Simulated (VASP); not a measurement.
Runs of VASP 6.6.1 on Nb. The structure is that of space group Pm-3m (No. 221), or close to it. The cells are those of the table. 

| task | cell | cutoff (eV) | gap on the mesh (eV) | pressure (GPa) |
| --- | --- | --- | --- | --- |
| electric field gradients | a = 2.753 Å, 1 atom | 520 | none | -5.1 |
| electric field gradients | a = 2.717 Å, 1 atom | 520 | none | (b) |
| relaxation of cell and atoms | relaxed from a = 2.813 Å, 1 atom | 600 | none | 0.0 |
| electric field gradients | a = 2.735 Å, 1 atom | 520 | none | -2.8 |
| electric field gradients | a = 2.699 Å, 1 atom | 520 | none | 2.6 |
| single point | a = 2.680 Å, 1 atom | 520 | none | (a) |
| single point | a = 2.753 Å, 1 atom | 520 | none | -5.0 |
| single point | a = 2.699 Å, 1 atom | 520 | none | 2.6 |

Alike in all rows: level PBE; potentials or basis VASP PAW PBE potentials, release 64 (Nb_sv); no spin polarisation; k mesh 13 × 13 × 13; smearing fermi-dirac 0.03 eV.

Task: Fill in the values left out.

Result: (a) 5.7; (b) -0.2.

A k mesh can miss the band edges, and the runs leave out spin-orbit coupling on Nb.

A gap of «none» marks levels without a gap at the run's occupations.

Time and hardware: 8 timed runs behind this needed 18 s to 3 min of wall time each (median 26 s), on one MPI rank of AMD EPYC 7R13. Of these: PBE single point (3 runs), 18 to 19 s each; PBE cell relaxation, 3 min. Launch command: `mpirun -np 1 vasp_std > vasp.out`. This isn't a like-for-like benchmark. The hosts were shared with other jobs.
